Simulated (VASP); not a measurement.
# Cd (C2/m) in VASP: single point with PBE

Aim: the single point of Cd with PBE.

Program: VASP 6.6.1. These are calculated values, not measurements. Logs are shortened: lines on timing, memory, paths and dates and some standing lists are left out, and cuts for length are marked.

### 1 The cell of the first run

It takes space group C2/m (No. 12, monoclinic). Conventional cell: a = 10.927 Å, b = 7.723 Å, c = 5.088 Å, α = 90.00°, β = 116.30°, γ = 90.00°. Cd (site symmetry m) has 1 Cd at 1.64 Å within 2.2 Å. Cd (site symmetry m) has 1 Cd at 1.64 Å within 2.2 Å. Within 2.2 Å of Cd (site symmetry 1) lie 1 Cd at 1.65 Å.

### 2 Single point, PBE

Contents of INCAR:

```
SYSTEM = Cd
ALGO = Fast
EDIFF = 1E-6
ENCUT = 520
GGA = PE
ISIF = 2
ISMEAR = 0
LASPH = .TRUE.
LCHARG = .FALSE.
LREAL = .FALSE.
LWAVE = .FALSE.
NBANDS = 58
NELM = 80
PREC = Accurate
SIGMA = 0.1
```

Contents of KPOINTS:

```
k-points
0
G
  4 4 4
  0 0 0
```

Contents of POSCAR:

```
Cd
1.0
    5.4632639691     -3.8613006195      0.0000000000
    5.4632639691      3.8613006195      0.0000000000
   -2.2541824714      0.0000000000      4.5609822756
Cd
8
Direct
    0.8260000000      0.8260000000      0.1740000000
    0.1740000000      0.1740000000      0.8260000000
    0.2480000000      0.2480000000      0.1860000000
    0.7520000000      0.7520000000      0.8140000000
    0.7691000000      0.3029000000      0.1810000000
    0.6971000000      0.2309000000      0.8190000000
    0.2309000000      0.6971000000      0.8190000000
    0.3029000000      0.7691000000      0.1810000000
```

Potentials or basis: VASP PAW PBE potentials, release 64 (Cd).

Launch:

```bash
cat potpaw_PBE.64/Cd/POTCAR > POTCAR
mpirun -np 1 vasp_std > vasp.out
```

OUTCAR:

```text
SYSTEM = Cd
   EDIFF = 1E-6
   ENCUT = 520
   GGA = PE
   ISIF = 2
   ISMEAR = 0
   LASPH = .TRUE.
   LREAL = .FALSE.
   NELM = 80
   PREC = Accurate

 ion  position               nearest neighbor table
   1  0.826  0.826  0.174-   4 1.64   5 3.07   8 3.07   7 3.49   6 3.49   7 3.59   6 3.59   5 3.66
                             8 3.66   4 3.69   2 3.78
   2  0.174  0.174  0.826-   3 1.64   6 3.07   7 3.07   5 3.49   8 3.49   5 3.59   8 3.59   7 3.66
                             6 3.66   3 3.69   1 3.78
   3  0.248  0.248  0.186-   2 1.64   5 3.09   8 3.09   7 3.50   6 3.50   7 3.53   6 3.53   8 3.64
                             5 3.64   2 3.69
   4  0.752  0.752  0.814-   1 1.64   6 3.09   7 3.09   5 3.50   8 3.50   5 3.53   8 3.53   6 3.64
                             7 3.64   1 3.69
   5  0.769  0.303  0.181-   6 1.65   1 3.07   3 3.09   2 3.49   4 3.50   4 3.53   2 3.59   8 3.60
                             3 3.64   1 3.66   6 3.66
   6  0.697  0.231  0.819-   5 1.65   2 3.07   4 3.09   1 3.49   3 3.50   3 3.53   1 3.59   7 3.60
                             4 3.64   2 3.66   5 3.66
   7  0.231  0.697  0.819-   8 1.65   2 3.07   4 3.09   1 3.49   3 3.50   3 3.53   1 3.59   6 3.60
                             4 3.64   2 3.66   8 3.66
   8  0.303  0.769  0.181-   7 1.65   1 3.07   3 3.09   2 3.49   4 3.50   4 3.53   2 3.59   5 3.60
                             3 3.64   1 3.66   7 3.66

 -----------------------------------------------------------------------------
|                                                                             |
|           W    W    AA    RRRRR   N    N  II  N    N   GGGG   !!!           |
|           W    W   A  A   R    R  NN   N  II  NN   N  G    G  !!!           |
|           W    W  A    A  R    R  N N  N  II  N N  N  G       !!!           |
|           W WW W  AAAAAA  RRRRR   N  N N  II  N  N N  G  GGG   !            |
|           WW  WW  A    A  R   R   N   NN  II  N   NN  G    G                |
|           W    W  A    A  R    R  N    N  II  N    N   GGGG   !!!           |
|                                                                             |
|     The distance between some ions is very small. Please check the          |
|     nearest-neighbor list in the OUTCAR file.                               |
|     I HOPE YOU KNOW WHAT YOU ARE DOING!                                     |
|                                                                             |
 -----------------------------------------------------------------------------

  LATTYP: Found a base centered monoclinic cell.
 ALAT       =    10.9265279382
 B/A-ratio  =     0.7067754078
 C/A-ratio  =     0.4656211067
 COS(beta)  =    -0.4430719219

  Lattice vectors:

 A1 = (   5.4632639691,  -3.8613006195,   0.0000000000)
 A2 = (   5.4632639691,   3.8613006195,   0.0000000000)
 A3 = (  -2.2541824714,   0.0000000000,   4.5609822756)

Analysis of symmetry for initial positions (statically):
=====================================================================
 Subroutine PRICEL returns:
 Original cell was already a primitive cell.

 Routine SETGRP: Setting up the symmetry group for a
 base centered monoclinic supercell.

 Subroutine GETGRP returns: Found  4 space group operations
 (whereof  4 operations were pure point group operations)
 out of a pool of  4 trial point group operations.

The static configuration has the point symmetry C_2h.

Analysis of symmetry for dynamics (positions and initial velocities):
=====================================================================
 Subroutine PRICEL returns:
 Original cell was already a primitive cell.

 Routine SETGRP: Setting up the symmetry group for a
 base centered monoclinic supercell.

 Subroutine GETGRP returns: Found  4 space group operations
 (whereof  4 operations were pure point group operations)
 out of a pool of  4 trial point group operations.

The dynamic configuration has the point symmetry C_2h.

 Subroutine INISYM returns: Found  4 space group operations
 (whereof  4 operations are pure point group operations),
 and found     1 'primitive' translations

----------------------------------------------------------------------------------------

                                     Primitive cell

  volume of cell :     192.4306

  direct lattice vectors                    reciprocal lattice vectors
     5.463263969 -3.861300620  0.000000000     0.091520381 -0.129490047  0.045232282
     5.463263969  3.861300620  0.000000000     0.091520381  0.129490047  0.045232282
    -2.254182471  0.000000000  4.560982276     0.000000000  0.000000000  0.219251016

  length of vectors
     6.690059467  6.690059467  5.087622031     0.164892728  0.164892728  0.219251016

[... 35 lines left out ...]

  Length of vectors
     0.041223182  0.041223182  0.054812754

  Shift w.r.t. Gamma in fractional coordinates (k-lattice)
     0.000000000  0.000000000  0.000000000

 Subroutine IBZKPT returns following result:
 ===========================================

 Found     24 irreducible k-points:

 Following reciprocal coordinates:
            Coordinates               Weight
  0.000000  0.000000  0.000000      1.000000
  0.250000 -0.000000  0.000000      4.000000
  0.500000 -0.000000  0.000000      2.000000
  0.250000  0.250000  0.000000      2.000000
  0.500000  0.250000 -0.000000      4.000000
 -0.250000  0.250000  0.000000      2.000000
[... 16 lines left out ...]
 -0.250000  0.250000  0.500000      2.000000
  0.500000  0.500000  0.500000      1.000000
   k-points           NKPTS =     24   k-points in BZ     NKDIM =     24   number of bands    NBANDS=     58
   number of dos      NEDOS =    301   number of ions     NIONS =      8
   total plane-waves  NPLWV = 100000
   dimension x,y,z NGX =    50 NGY =   50 NGZ =   40
   dimension x,y,z NGXF=   100 NGYF=  100 NGZF=   80
   ions per type =               8
   NGX,Y,Z   is equivalent  to a cutoff of  12.42, 12.42, 13.07 a.u.
   NGXF,Y,Z  is equivalent  to a cutoff of  24.85, 24.85, 26.14 a.u.
 SYSTEM =  Cd
   PREC   = accura    normal or accurate (medium, high low for compatibility)
   ISTART =      0    job   : 0-new  1-cont  2-samecut
   ICHARG =      2    charge: 1-file 2-atom 10-const
   ISPIN  =      1    spin polarized calculation?
   LNONCOLLINEAR =      F non collinear calculations
   LSORBIT =      F    spin-orbit coupling
   LASPH  =      T    aspherical Exc in radial PAW
   ENCUT  =  520.0 eV  38.22 Ry    6.18 a.u.  12.44 12.44  9.46*2*pi/ulx,y,z
   NELM   =     80;   NELMIN=  2; NELMDL= -5     # of ELM steps
   EDIFF  = 0.1E-05   stopping-criterion for ELM
   LREAL  =      F    real-space projection
   EDIFFG = 0.1E-04   stopping-criterion for IOM
   NSW    =      0    number of steps for IOM
   IBRION =     -1    ionic relax: 0-MD 1-quasi-New 2-CG
   NFREE  =      0    steps in history (QN), initial steepest desc. (CG)
   ISIF   =      2    stress and relaxation
   ISYM   =      2    0-nonsym 1-usesym 2-fastsym
   POTIM  = 0.5000    time-step for ionic-motion
   TEBEG  =    0.0;   TEEND  =   0.0 temperature during run
   PSTRESS=    0.0 pullay stress
   NELECT =      96.0000    total number of electrons
   NUPDOWN=      -1.0000    fix difference up-down
   EMIN   =  10.00;   EMAX   =-10.00  energy-range for DOS
   EFERMI =   0.00;   METHOD = LEGACY
   ISMEAR =     0;   SIGMA  =   0.10  broadening in eV -4-tet -1-fermi 0-gaus
   EFERMI_NEDOS =   21; number of points for ismear=-14 and -15
   IALGO  =     68    algorithm
   IMIX   =      4    mixing-type and parameters
     AMIX     =   0.40;   BMIX     =  1.00
     AMIX_MAG =   1.60;   BMIX_MAG =  1.00
  volume/ion in A,a.u.               =      24.05       162.32
  Fermi-wavevector in a.u.,A,eV,Ry     =   1.298396  2.453613 22.937141  1.685832
  Thomas-Fermi vector in A             =   2.429727
   LORBIT       =      0    0 simple, 1 ext, 2 COOP (PROOUT), +10 PAW based schemes
   GGA     = PE    functional components
   LHFCALC =     F    Hartree Fock is set to
   AEXX    =    0.0000 exact exchange contribution
   IVDW    =     0    specifies the selected vdW correction
   LEPSILON=     F    determine dielectric tensor
   LRPA    =     F    only Hartree local field effects (RPA)
 non-spin polarized calculation
 RMM-DIIS sequential band-by-band and
 Gauss-broadening in eV      SIGMA  =   0.10
  energy-cutoff  :      520.00
  volume of cell :      192.43
 maximum number of plane-waves:      5213
 NGX is ok and might be reduce to    50

 number of electron      96.0000003 magnetization

 Free energy of the ion-electron system (eV)
  ---------------------------------------------------
  ext. energy  EPLUGINS =         0.00000000
  ---------------------------------------------------
  free energy    TOTEN  =        65.88071495 eV

  energy without entropy =       65.89733569  energy(sigma->0) =       65.88902532

 E-fermi :   2.3517     XC(G=0): -10.1796

 val. band max:        2.3336865681   @ k =   0.5000  -0.0000   0.0000
 cond. band min:       2.3748743757   @ k =   0.2500  -0.0000   0.0000
 fundamental gap:      0.0411878075
 Fermi energy:         2.3516533992

 k-point     1 :       0.0000    0.0000    0.0000
  band No.  band energies     occupation
      1     -12.6013      2.00000
      2     -12.5274      2.00000
      3     -12.4609      2.00000
      4     -12.4224      2.00000
      5     -12.0641      2.00000
      6     -12.0594      2.00000
[... 1453 lines left out ...]
     57       8.9135      0.00000
     58       9.2243      0.00000

------------------------ aborting loop because EDIFF is reached ----------------------------------------

  FORCE on cell =-STRESS in cart. coord.  units (eV):
  Direction    XX          YY          ZZ          XY          YZ          ZX
  --------------------------------------------------------------------------------------
  -------------------------------------------------------------------------------------
  Total        0.6714601     -0.2171788    448.4983859      0.0000000      0.0000000     -4.8849560
  in kB        5.5905770     -1.8082304   3734.1975273      0.0000000      0.0000000    -40.6721434
  external PRESSURE =    1245.9932913 kB  Pullay stress =       0.0000000 kB

 VOLUME and BASIS-vectors are now :
 -----------------------------------------------------------------------------
  energy-cutoff  :      520.00
  volume of cell :      192.43
      direct lattice vectors                 reciprocal lattice vectors
     5.463263969 -3.861300620  0.000000000     0.091520381 -0.129490047  0.045232282
     5.463263969  3.861300620  0.000000000     0.091520381  0.129490047  0.045232282
    -2.254182471  0.000000000  4.560982276     0.000000000  0.000000000  0.219251016

 POSITION                                       TOTAL-FORCE (eV/Angst)
 -----------------------------------------------------------------------------------
      8.63308      0.00000      0.79361        -0.608747      0.000000     70.172245
      0.03926      0.00000      3.76737         0.608747      0.000000    -70.172245
      2.29050      0.00000      0.84834         0.368232      0.000000     70.175217
      6.38184      0.00000      3.71264        -0.368232      0.000000    -70.175217
      5.44861     -1.80014      0.82554        -1.214687      0.504719     67.829118
      3.22373     -1.80014      3.73544         1.214687      0.504719    -67.829118
      3.22373      1.80014      3.73544         1.214687     -0.504719    -67.829118
      5.44861      1.80014      0.82554        -1.214687     -0.504719     67.829118
 -----------------------------------------------------------------------------------
    total drift:                               -0.000000      0.000000      0.000000

  FREE ENERGIE OF THE ION-ELECTRON SYSTEM (eV)
  ---------------------------------------------------
  free  energy   TOTEN  =        65.8807149539 eV

  energy  without entropy=       65.8973356892  energy(sigma->0) =       65.88902532
```

Wall time 3.6 min (1 thread of Intel Xeon Platinum 8259CL at 2.50GHz (Skylake/Cascade Lake), shared host); peak memory 0.39 GiB.

Results:

| Property | Result |
| --- | --- |
| Free energy | 65.8807 eV |
| Pressure | 124.6 GPa |
| Largest force | 70.176 eV/Å |
| Band gap on the k mesh | zero (bands 48 and 49 overlap by 2.17 eV) |

Forces on the atoms (eV/Å):
```
Cd   -0.609   0.000  70.172
Cd    0.609   0.000 -70.172
Cd    0.368   0.000  70.175
Cd   -0.368   0.000 -70.175
Cd   -1.215   0.505  67.829
Cd    1.215   0.505 -67.829
Cd    1.215  -0.505 -67.829
Cd   -1.215  -0.505  67.829
```

Caveat: atoms lie so close that the PAW spheres overlap strongly, which falsifies energies and pressures; the stress differs along the axes, from -0 to 373 GPa; forces of over 1 eV/Å act on the atoms, so gaps and moduli don't describe the material at rest.

The gap in the log of VASP goes by the Fermi energy; the results here count the filled bands.